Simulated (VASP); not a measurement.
# CdS (P6_3mc) in VASP: notebook

Runs on CdS. Level: LDA. Tasks: single point.

Program: VASP 6.6.1. These are calculated values, not measurements. Logs are shortened: lines on timing, memory, paths and dates and some standing lists are left out, and cuts for length are marked.

## 1. The cell of the first run

Symmetry: P6_3mc, No. 186, hexagonal system. The conventional cell has a = 4.130 Å, b = 4.130 Å, c = 6.730 Å, α = 90.00°, β = 90.00°, γ = 120.00°. Cd (site symmetry 3m) has 4 S at 2.52 to 2.54 Å within 3.3 Å. S (site symmetry 3m) has 4 Cd at 2.52 to 2.54 Å within 3.3 Å.

## 2. Single point, LDA

Input file INCAR:

```
SYSTEM = CdS
PREC = Accurate
ENCUT = 500
EDIFF = 1E-6
ISMEAR = 0
SIGMA = 0.1
LREAL = .FALSE.
LASPH = .TRUE.
NELM = 120
ALGO = Normal
ISIF = 2
LWAVE = .FALSE.
LCHARG = .FALSE.
NBANDS = 26
GGA_COMPAT = .FALSE.
```

Input file KPOINTS:

```
Automatic mesh
0
G
  6 6 4
  0 0 0
```

Input file POSCAR:

```
CdS
1.0
    4.1300000000      0.0000000000      0.0000000000
   -2.0650000000      3.5766849000      0.0000000000
    0.0000000000      0.0000000000      6.7300000000
Cd S
2 2
Direct
    0.3333333000      0.6666667000      0.0000000000
    0.6666667000      0.3333333000      0.5000000000
    0.3333333000      0.6666667000      0.3770000000
    0.6666667000      0.3333333000      0.8770000000
```

Potentials or basis: VASP PAW LDA potentials, release 64 (Cd, S).

Launch:

```
cat potpaw_LDA.64/Cd/POTCAR potpaw_LDA.64/S/POTCAR > POTCAR
mpirun -np 1 vasp_std > vasp.out
```

OUTCAR:

```text
SYSTEM = CdS
   PREC = Accurate
   ENCUT = 500
   EDIFF = 1E-6
   ISMEAR = 0
   LREAL = .FALSE.
   LASPH = .TRUE.
   NELM = 120
   ISIF = 2

 ion  position               nearest neighbor table
   1  0.333  0.667  0.000-   4 2.52   4 2.52   4 2.52   3 2.54
   2  0.667  0.333  0.500-   3 2.52   3 2.52   3 2.52   4 2.54
   3  0.333  0.667  0.377-   2 2.52   2 2.52   2 2.52   1 2.54
   4  0.667  0.333  0.877-   1 2.52   1 2.52   1 2.52   2 2.54

  LATTYP: Found a hexagonal cell.
 ALAT       =     4.1300000000
 C/A-ratio  =     1.6295399516

  Lattice vectors:

 A1 = (   4.1300000000,   0.0000000000,   0.0000000000)
 A2 = (  -2.0650000000,   3.5766849000,   0.0000000000)
 A3 = (   0.0000000000,   0.0000000000,   6.7300000000)

Analysis of symmetry for initial positions (statically):
=====================================================================
 Subroutine PRICEL returns:
 Original cell was already a primitive cell.

 Routine SETGRP: Setting up the symmetry group for a
 hexagonal supercell.

 Subroutine GETGRP returns: Found 12 space group operations
 (whereof  6 operations were pure point group operations)
 out of a pool of 24 trial point group operations.

The static configuration has the point symmetry C_3v.
 The point group associated with its full space group is C_6v.

Analysis of symmetry for dynamics (positions and initial velocities):
=====================================================================
 Subroutine PRICEL returns:
 Original cell was already a primitive cell.

 Routine SETGRP: Setting up the symmetry group for a
 hexagonal supercell.

 Subroutine GETGRP returns: Found 12 space group operations
 (whereof  6 operations were pure point group operations)
 out of a pool of 24 trial point group operations.

The dynamic configuration has the point symmetry C_3v.
 The point group associated with its full space group is C_6v.

 Subroutine INISYM returns: Found 12 space group operations
 (whereof  6 operations are pure point group operations),
 and found     1 'primitive' translations

----------------------------------------------------------------------------------------

                                     Primitive cell

  volume of cell :      99.4136

  direct lattice vectors                    reciprocal lattice vectors
     4.130000000  0.000000000  0.000000000     0.242130751  0.139794255  0.000000000
    -2.065000000  3.576684900  0.000000000     0.000000000  0.279588509  0.000000000
     0.000000000  0.000000000  6.730000000     0.000000000  0.000000000  0.148588410

  length of vectors
     4.130000000  4.129999985  6.730000000     0.279588508  0.279588509  0.148588410

  position of ions in fractional coordinates (direct lattice)
     0.333333300  0.666666700  0.000000000
     0.666666700  0.333333300  0.500000000
     0.333333300  0.666666700  0.377000000
     0.666666700  0.333333300  0.877000000

  ion indices of the primitive-cell ions
   primitive index   ion index
                 1           1
                 2           2
                 3           3
                 4           4

----------------------------------------------------------------------------------------

 KPOINTS: Automatic mesh

Automatic generation of k-mesh.
 Grid dimensions read from file:
 generate k-points for:    6    6    4

 Generating k-lattice:

  Cartesian coordinates                     Fractional coordinates (reciprocal lattice)
     0.040355125  0.023299042  0.000000000     0.166666667  0.000000000  0.000000000
     0.000000000  0.046598085  0.000000000     0.000000000  0.166666667  0.000000000
     0.000000000  0.000000000  0.037147103     0.000000000  0.000000000  0.250000000

  Length of vectors
     0.046598085  0.046598085  0.037147103

  Shift w.r.t. Gamma in fractional coordinates (k-lattice)
     0.000000000  0.000000000  0.000000000

 Subroutine IBZKPT returns following result:
 ===========================================

 Found     21 irreducible k-points:

 Following reciprocal coordinates:
            Coordinates               Weight
  0.000000  0.000000  0.000000      1.000000
  0.166667  0.000000  0.000000      6.000000
  0.333333  0.000000  0.000000      6.000000
  0.500000  0.000000  0.000000      3.000000
  0.166667  0.166667  0.000000      6.000000
  0.333333  0.166667  0.000000     12.000000
[... 13 lines left out ...]
  0.333333  0.166667  0.500000     12.000000
  0.333333  0.333333  0.500000      2.000000
   k-points           NKPTS =     21   k-points in BZ     NKDIM =     21   number of bands    NBANDS=     26
   number of dos      NEDOS =    301   number of ions     NIONS =      4
   total plane-waves  NPLWV =  45000
   dimension x,y,z NGX =    30 NGY =   30 NGZ =   50
   dimension x,y,z NGXF=    60 NGYF=   60 NGZF=  100
   ions per type =               2   2
   NGX,Y,Z   is equivalent  to a cutoff of  12.08, 12.08, 12.35 a.u.
   NGXF,Y,Z  is equivalent  to a cutoff of  24.15, 24.15, 24.70 a.u.
 SYSTEM =  CdS
   PREC   = accura    normal or accurate (medium, high low for compatibility)
   ISTART =      0    job   : 0-new  1-cont  2-samecut
   ICHARG =      2    charge: 1-file 2-atom 10-const
   ISPIN  =      1    spin polarized calculation?
   LNONCOLLINEAR =      F non collinear calculations
   LSORBIT =      F    spin-orbit coupling
   LASPH  =      T    aspherical Exc in radial PAW
   ENCUT  =  500.0 eV  36.75 Ry    6.06 a.u.   7.53  7.53 12.27*2*pi/ulx,y,z
   NELM   =    120;   NELMIN=  2; NELMDL= -5     # of ELM steps
   EDIFF  = 0.1E-05   stopping-criterion for ELM
   LREAL  =      F    real-space projection
   EDIFFG = 0.1E-04   stopping-criterion for IOM
   NSW    =      0    number of steps for IOM
   IBRION =     -1    ionic relax: 0-MD 1-quasi-New 2-CG
   NFREE  =      0    steps in history (QN), initial steepest desc. (CG)
   ISIF   =      2    stress and relaxation
   ISYM   =      2    0-nonsym 1-usesym 2-fastsym
   POTIM  = 0.5000    time-step for ionic-motion
   TEBEG  =    0.0;   TEEND  =   0.0 temperature during run
   PSTRESS=    0.0 pullay stress
   NELECT =      36.0000    total number of electrons
   NUPDOWN=      -1.0000    fix difference up-down
   EMIN   =  10.00;   EMAX   =-10.00  energy-range for DOS
   EFERMI =   0.00;   METHOD = LEGACY
   ISMEAR =     0;   SIGMA  =   0.10  broadening in eV -4-tet -1-fermi 0-gaus
   EFERMI_NEDOS =   21; number of points for ismear=-14 and -15
   IALGO  =     38    algorithm
   IMIX   =      4    mixing-type and parameters
     AMIX     =   0.40;   BMIX     =  1.00
     AMIX_MAG =   1.60;   BMIX_MAG =  1.00
  volume/ion in A,a.u.               =      24.85       167.72
  Fermi-wavevector in a.u.,A,eV,Ry     =   1.166882  2.205088 18.525888  1.361614
  Thomas-Fermi vector in A             =   2.303390
   LORBIT       =      0    0 simple, 1 ext, 2 COOP (PROOUT), +10 PAW based schemes
   GGA     = CA    functional components
   LHFCALC =     F    Hartree Fock is set to
   AEXX    =    0.0000 exact exchange contribution
   IVDW    =     0    specifies the selected vdW correction
   LEPSILON=     F    determine dielectric tensor
   LRPA    =     F    only Hartree local field effects (RPA)
 non-spin polarized calculation
 Gauss-broadening in eV      SIGMA  =   0.10
  energy-cutoff  :      500.00
  volume of cell :       99.41
 maximum number of plane-waves:      2557
   NGX = 15   NGY = 15   NGZ = 25

 number of electron      35.9999985 magnetization

 Free energy of the ion-electron system (eV)
  ---------------------------------------------------
  ext. energy  EPLUGINS =         0.00000000
  ---------------------------------------------------
  free energy    TOTEN  =       -14.79469227 eV

  energy without entropy =      -14.79469227  energy(sigma->0) =      -14.79469227

 E-fermi :   1.5251     XC(G=0):  -9.5715

 val. band max:        1.1118415028   @ k =   0.0000   0.0000   0.0000
 cond. band min:       2.0738210585   @ k =   0.0000   0.0000   0.0000
 fundamental gap:      0.9619795557
 Fermi energy:         1.5251083995

 k-point     1 :       0.0000    0.0000    0.0000
  band No.  band energies     occupation
      1     -11.2375      2.00000
      2     -10.7916      2.00000
      3      -6.6379      2.00000
      4      -6.6363      2.00000
      5      -6.6363      2.00000
      6      -6.5534      2.00000
[... 18 lines left out ...]
     25       8.5368      0.00000
     26       8.5575      0.00000

 k-point     2 :       0.1667    0.0000    0.0000
  band No.  band energies     occupation
      1     -11.1386      2.00000
      2     -10.7488      2.00000
      3      -6.6081      2.00000
      4      -6.5976      2.00000
      5      -6.5643      2.00000
      6      -6.5049      2.00000
[... 18 lines left out ...]
     25       8.4352      0.00000
     26       9.1177      0.00000

 k-point     3 :       0.3333    0.0000    0.0000
  band No.  band energies     occupation
      1     -10.9251      2.00000
      2     -10.6771      2.00000
      3      -6.5539      2.00000
      4      -6.5385      2.00000
      5      -6.4150      2.00000
      6      -6.3872      2.00000
[... 18 lines left out ...]
     25       9.2418      0.00000
     26       9.7602      0.00000

 k-point     4 :       0.5000    0.0000    0.0000
  band No.  band energies     occupation
      1     -10.7992      2.00000
      2     -10.6600      2.00000
      3      -6.5392      2.00000
      4      -6.5206      2.00000
      5      -6.3346      2.00000
      6      -6.3341      2.00000
[... 18 lines left out ...]
     25       9.2861      0.00000
     26      11.0206      0.00000
[... 409 lines left out ...]
      1     -10.8280      2.00000
      2     -10.8280      2.00000
      3      -6.5097      2.00000
      4      -6.5097      2.00000
      5      -6.4838      2.00000
      6      -6.4838      2.00000
[... 18 lines left out ...]
     25       8.9414      0.00000
     26       8.9414      0.00000

 k-point    20 :       0.3333    0.1667    0.5000
  band No.  band energies     occupation
      1     -10.7195      2.00000
      2     -10.7195      2.00000
      3      -6.4819      2.00000
      4      -6.4819      2.00000
      5      -6.4335      2.00000
      6      -6.4335      2.00000
[... 18 lines left out ...]
     25       9.4048      0.00000
     26       9.4048      0.00000

 k-point    21 :       0.3333    0.3333    0.5000
  band No.  band energies     occupation
      1     -10.6847      2.00000
      2     -10.6847      2.00000
      3      -6.4481      2.00000
      4      -6.4481      2.00000
      5      -6.4345      2.00000
      6      -6.4345      2.00000
[... 18 lines left out ...]
     25      10.2597      0.00000
     26      10.2597      0.00000

------------------------ aborting loop because EDIFF is reached ----------------------------------------

  FORCE on cell =-STRESS in cart. coord.  units (eV):
  Direction    XX          YY          ZZ          XY          YZ          ZX
  --------------------------------------------------------------------------------------
  -------------------------------------------------------------------------------------
  Total       -1.2462767     -1.2462767     -1.3919872      0.0000000     -0.0000000      0.0000000
  in kB      -20.0853438    -20.0853436    -22.4336545      0.0000000     -0.0000000      0.0000000
  external PRESSURE =     -20.8681140 kB  Pullay stress =       0.0000000 kB

 VOLUME and BASIS-vectors are now :
 -----------------------------------------------------------------------------
  energy-cutoff  :      500.00
  volume of cell :       99.41
      direct lattice vectors                 reciprocal lattice vectors
     4.130000000  0.000000000  0.000000000     0.242130751  0.139794255  0.000000000
    -2.065000000  3.576684900  0.000000000     0.000000000  0.279588509  0.000000000
     0.000000000  0.000000000  6.730000000     0.000000000  0.000000000  0.148588410

 POSITION                                       TOTAL-FORCE (eV/Angst)
 -----------------------------------------------------------------------------------
     -0.00000      2.38446      0.00000        -0.000000      0.000000      0.026725
      2.06500      1.19223      3.36500         0.000000     -0.000000      0.026725
     -0.00000      2.38446      2.53721         0.000000      0.000000     -0.026725
      2.06500      1.19223      5.90221        -0.000000      0.000000     -0.026725
 -----------------------------------------------------------------------------------
    total drift:                               -0.000149      0.000086     -0.000701

  FREE ENERGIE OF THE ION-ELECTRON SYSTEM (eV)
  ---------------------------------------------------
  free  energy   TOTEN  =       -14.7946922735 eV

  energy  without entropy=      -14.7946922735  energy(sigma->0) =      -14.79469227
```

It took 78 s on 1 thread of Intel Xeon 8481C, shared host; peak memory 0.19 GiB.

What came out:

```
Free energy            : -14.7947 eV
Pressure               : -2.1 GPa
Largest force          : 0.027 eV/Å
Band gap on the k mesh : 0.96 eV
```

Forces on the atoms (eV/Å):
```
Cd   0.000  0.000  0.027
Cd   0.000  0.000  0.027
S    0.000  0.000 -0.027
S    0.000  0.000 -0.027
```

Stress tensor (GPa, compression positive):
```
-2.01  0.00  0.00
 0.00 -2.01  0.00
 0.00  0.00 -2.24
```

Levels at points of the mesh, in eV from the valence-band top:
| k point | band 15 | band 16 | band 17 | band 18 | band 19 | band 20 | band 21 | band 22 |
| --- | --- | --- | --- | --- | --- | --- | --- | --- |
| (0.00, 0.00, 0.00) | -0.77 | -0.05 | 0.00 | 0.00 | 0.96 | 2.57 | 6.29 | 6.29 |
| (0.50, 0.00, 0.00) | -2.72 | -1.92 | -1.34 | -0.78 | 3.53 | 3.67 | 4.89 | 6.21 |
| (0.00, 0.00, 0.50) | -0.40 | -0.40 | -0.40 | -0.40 | 2.64 | 2.64 | 5.97 | 5.97 |
| (0.50, 0.00, 0.50) | -1.39 | -1.39 | -1.37 | -1.37 | 3.25 | 3.25 | 5.19 | 5.19 |

## 3. Single point, LDA

This run uses another cell than the first one, of 23.85 Å³/atom.

Input file INCAR:

```
SYSTEM = CdS
  PREC = Accurate
  ENCUT = 500
  EDIFF = 1E-6
  ISMEAR = 0
  SIGMA = 0.02
  LREAL = .FALSE.
  LASPH = .TRUE.
  NELM = 120
  ALGO = Normal
  ISIF = 2
  LWAVE = .FALSE.
  LCHARG = .FALSE.
  NBANDS = 26
  GGA_COMPAT = .FALSE.
```

Input file KPOINTS:

```
regular mesh
0
G
  9 9 4
  0 0 0
```

Input file POSCAR:

```
CdS
1.0
    4.0737132226      0.0000000000      0.0000000000
   -2.0368566113      3.5279391385      0.0000000000
    0.0000000000      0.0000000000      6.6377225236
Cd S
2 2
Direct
    0.3333333333      0.6666666667      0.0004495268
    0.6666666667      0.3333333333      0.5004495268
    0.3333333333      0.6666666667      0.3765504732
    0.6666666667      0.3333333333      0.8765504732
```

Potentials or basis: VASP PAW LDA potentials, release 64 (Cd, S).

Launch:

```
cat potpaw_LDA.64/Cd/POTCAR potpaw_LDA.64/S/POTCAR > POTCAR
mpirun -np 1 vasp_std > vasp.out
```

It took 96 s on 1 thread of Intel Xeon 8481C, shared host; peak memory 0.21 GiB.

Results (log left out):

```
Free energy            : -14.8175 eV
Pressure               : 0.5 GPa
Band gap on the k mesh : 1.06 eV
```

Levels at points of the mesh, in eV from the valence-band top:
```
           k point  band 15  band 16  band 17  band 18  band 19  band 20  band 21  band 22
(0.00, 0.00, 0.00)    -0.84    -0.06     0.00     0.00     1.06     2.63     6.29     6.29
(0.00, 0.00, 0.50)    -0.43    -0.43    -0.43    -0.43     2.73     2.73     6.02     6.02
```
